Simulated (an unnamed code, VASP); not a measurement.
**Ge2As3 in VASP and in the unnamed code**

The input INCAR:

```
PREC = Accurate
ENCUT = 600
EDIFF = 1E-6
ISMEAR = 0
SIGMA = 0.1
LREAL = F
LASPH = T
NELM = 60
ALGO = Normal
ISIF = 3
LWAVE = F
LCHARG = F
GGA = PE
IBRION = 2
NSW = 100
EDIFFG = -0.01
```

KPOINTS

```
regular mesh
0
Gamma
  12 12 6
```

POSCAR

```
Ge2As3
1.0
    4.5666451923      0.0000000000      0.0000000000
   -2.2833225961      3.9548307466      0.0000000000
    0.0000000000      0.0000000000      8.0822037007
Ge As
2 3
Direct
    0.0000000000      0.0000000000      0.2071205615
    0.0000000000      0.0000000000      0.7928794385
    0.3333333333      0.6666666667      0.0000000000
    0.6666666667      0.3333333333      0.0000000000
    0.0000000000      0.0000000000      0.5000000000
```

Input for the unnamed code:

```yaml
crystal:
  lattice:
    - [4.5666451923, 0.0, 0.0]
    - [-2.2833225961, 3.9548307466, 0.0]
    - [0.0, 0.0, 8.0822037007]
  atoms:
    - { symbol: Ge, position: [0.0, 0.0, 0.2071205615] }
    - { symbol: Ge, position: [0.0, 0.0, 0.7928794385] }
    - { symbol: As, position: [0.3333333333, 0.6666666667, 0.0] }
    - { symbol: As, position: [0.6666666667, 0.3333333333, 0.0] }
    - { symbol: As, position: [0.0, 0.0, 0.5] }
basis:
  ecutwfc: 420
kpoints:
  mp_grid: { grid: [12, 12, 6] }
hamiltonian:
  xc: pbe
scf:
  occupations: { method: gaussian, width: 0.1 }
output:
  forces: true
  stress: true
  eigenvalues: true
  write_density: true
  write_potential: true
  elf: true
  volumetric_format: npy
relax:
  adjacent_minimum: "off"
  f_tol: 0.01
  max_steps: 80
  cell: { stress_tol: 0.05 }
```

Alike in both runs: task relaxation of cell and atoms; functional PBE; k mesh 12 × 12 × 6; occupations gaussian, width 0.1 eV; no spin polarisation.

|  | VASP | unnamed code |
| --- | --- | --- |
| version | VASP 6.6.1 | unnamed code |
| potentials or method | VASP PAW PBE potentials, release 64 (Ge_d, As) | scalar-relativistic, plane waves, PAW |
| plane-wave cutoff (eV) | 600 | 420 |
| valence electrons in the cell | 43 | 73 |

VASP gave:

```
gap on the k mesh at the Fermi level, each at its own relaxed structure (eV)  : none
relaxed volume (Å³/atom)                                                      : 28.70
relaxed length of the cell vector where the two differ most in proportion (Å) : 4.587
```

Task: What did the unnamed code give for the same quantities?

Result: gap on the k mesh at the Fermi level, each at its own relaxed structure (eV): none; relaxed volume (Å³/atom): 28.66; relaxed length of the cell vector where the two differ most in proportion (Å): 4.584.

A gap of «none» marks a metal or a gap that the smearing closes. VASP's potentials hold 43 valence electrons a cell and the unnamed code's 73, so a difference there can come from the potentials and not from the codes.

How long it took:

- unnamed code: 84 s of wall time on 1 thread of an Intel Xeon 6975P-C (Granite Rapids), started by `dft run input.yaml --threads 1 --pin off --max-ram 2560MiB --backend cpu --events-out ev --progress --plain --runs-dir out`.

Each run was timed once on a host shared with other jobs, which can slow it. The unnamed code's time covers its whole relaxation, of 6 steps. The unnamed code was a development build. These times show the scale of the cost.
